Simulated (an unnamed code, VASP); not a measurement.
# Two plane-wave programs on ScF6

```
Sc F
1.0
     4.31070    0.00000    0.00000
    -2.15535    3.73318    0.00000
     0.00000    0.00000    5.61141
Sc F
1 6
Direct
  0.00000 0.00000 0.50000
  0.50000 0.00000 0.00000
  0.00000 0.50000 0.00000
  0.50000 0.50000 0.00000
  0.50000 0.00000 0.50000
  0.00000 0.50000 0.50000
  0.50000 0.50000 0.50000
```

Alike in both runs: functional PBE; k mesh 4 × 4 × 4; occupations gaussian, width 0.2 eV; no spin polarisation.

The unnamed code relaxed the structure, and its values are those at the end. VASP's run is a single point on that final structure, the one shown.

|  | VASP | unnamed code |
| --- | --- | --- |
| version | VASP 6.6.1 | unnamed code |
| potentials or method | VASP PAW PBE potentials, release 64 (Sc_sv, F) | scalar-relativistic, plane waves, PAW |
| plane-wave cutoff (eV) | 600 | 420 |
| valence electrons in the cell | 53 | 53 |

```csv
,VASP,unnamed code,unnamed code less VASP
gap on the k mesh at the Fermi level (eV),none,none,-
pressure (GPa),0.0,0.2,+0.16
```

A gap of «none» marks a metal or a gap that the smearing closes. With one functional, cell and mesh, what is left measures potentials, basis and numerics.

The k mesh is coarse, so the values compare programs but aren't converged.

Cost of the runs:

|  | unnamed code | VASP |
| --- | --- | --- |
| wall time | 11 s | not given |
| run on | 1 thread | 1 core |
| processor | AMD EPYC 9R45 (Zen 5) | Intel Xeon 8259CL |
| launch command | `dft run input.yaml --threads 1 --pin off --max-ram 2560MiB --backend cpu --events-out ev --progress --plain --runs-dir out` | `mpirun -np 1 vasp_std > vasp.out` |

Each time is that of a single run on a host shared with other jobs, which can slow it. The unnamed code's time covers its whole relaxation, of 13 steps. The unnamed code was a development build.
